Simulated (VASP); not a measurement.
Input of a VASP 6.6.1 run:

INCAR

```
PREC = Accurate ; ENCUT = 520
EDIFF = 1E-6 ; ISMEAR = 0
SIGMA = 0.1 ; LREAL = False
LASPH = True ; NELM = 150
ALGO = Normal ; ISIF = 2
LWAVE = False ; LCHARG = False
LNONCOLLINEAR = True ; MAGMOM = 0 0 0 0 0 0 0 0 0 0 0 0 0 0 0 0 0 0 0 0 0 0 0 0
LORBIT = 11 ; LSORBIT = True
GGA_COMPAT = False ; LORBMOM = True
GGA = PE ; NBANDS = 90
KPAR = 2
```

The input KPOINTS:

```
regular mesh
0
Gamma
  8 8 8
```

File POSCAR:

```
Cd3HgO4
1.0
    4.8089572000      0.0000000000      0.0000000000
    0.0000000000      4.8089572000      0.0000000000
    0.0000000000      0.0000000000      4.8089572000
Cd Hg O
3 1 4
Direct
    0.5000000000      0.0000000000      0.5000000000
    0.5000000000      0.5000000000      0.0000000000
    0.0000000000      0.5000000000      0.5000000000
    0.0000000000      0.0000000000      0.0000000000
    0.0000000000      0.5000000000      0.0000000000
    0.5000000000      0.5000000000      0.5000000000
    0.0000000000      0.0000000000      0.5000000000
    0.5000000000      0.0000000000      0.0000000000
```

Potentials or basis: VASP PAW PBE potentials, release 64 (Cd, Hg, O).

Launch:

```console
$ cat potpaw_PBE.64/Cd/POTCAR potpaw_PBE.64/Hg/POTCAR potpaw_PBE.64/O/POTCAR > POTCAR
$ mpirun -np 2 vasp_ncl > vasp.out
```

Problem. What does it give for the pressure?

Solution. 1.0 GPa.

Problem. What does it give for the net moment?

Solution. 0.00 μB per cell.

Moments on the atoms (μB; x, y, z):
```
Cd  0.00 0.00 0.00
Cd  0.00 0.00 0.00
Cd  0.00 0.00 0.00
Hg  0.00 0.00 0.00
O   0.00 0.00 0.00
O   0.00 0.00 0.00
O   0.00 0.00 0.00
O   0.00 0.00 0.00
```

Cost: the PBE single point with spin-orbit coupling behind this (8 atoms in its input) took 3.3 min of wall time on 2 MPI ranks of Intel Xeon 6975P-C (Granite Rapids). The host was shared, so the time is rough.
